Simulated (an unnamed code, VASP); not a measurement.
Two plane-wave programs on Sc3BAu

```
CELL_PARAMETERS angstrom
7.00425 0.00000 0.00000
-3.50212 6.06586 0.00000
0.00000 0.00000 5.88357
ATOMIC_POSITIONS crystal
Sc 0.83333 0.66667 0.75000
Sc 0.33333 0.16667 0.75000
Sc 0.83333 0.16667 0.75000
Sc 0.16667 0.33333 0.25000
Sc 0.66667 0.83333 0.25000
Sc 0.16667 0.83333 0.25000
B 0.00000 0.00000 0.00000
B 0.00000 0.00000 0.50000
Au 0.33333 0.66667 0.75000
Au 0.66667 0.33333 0.25000
```

Alike in both runs: task relaxation of cell and atoms; functional PBE; k mesh 3 × 3 × 4; occupations gaussian, width 0.1 eV; no spin polarisation.

|  | VASP | unnamed code |
| --- | --- | --- |
| version | VASP 6.6.1 | unnamed code |
| potentials or method | VASP PAW PBE potentials, release 64 (Sc_sv, B, Au) | scalar-relativistic, plane waves, PAW |
| plane-wave cutoff (eV) | 600 | 420 |
| valence electrons in the cell | 94 | 110 |

|  | VASP | unnamed code | unnamed code less VASP |
| --- | --- | --- | --- |
| gap on the k mesh at the Fermi level, each at its own relaxed structure (eV) | none | none | - |
| relaxed volume (Å³/atom) | 18.58 | 18.57 | -0.013 |
| relaxed length of the cell vector where the two differ most in proportion (Å) | 4.615 | 4.622 | +0.0072 |

A gap of «none» marks a metal or a gap that the smearing closes. VASP's potentials hold 94 valence electrons a cell and the unnamed code's 110, so a difference there can come from the potentials and not from the codes.

Spin-orbit coupling is off throughout. Noted on VASP's run: the volume moved by over 15 %.

Cost of the runs:

- unnamed code: 221 s of wall time on 1 thread of an Intel Xeon at 2.5 GHz (Skylake/Cascade Lake), started by `dft run input.yaml --threads 1 --pin off --max-ram 2560MiB --backend cpu --events-out ev --progress --plain --runs-dir out`.

Each time is that of a single run on a shared host, so it is rough. The unnamed code's time covers its whole relaxation, of 11 steps. The unnamed code was a development build. These times show the scale of the cost.
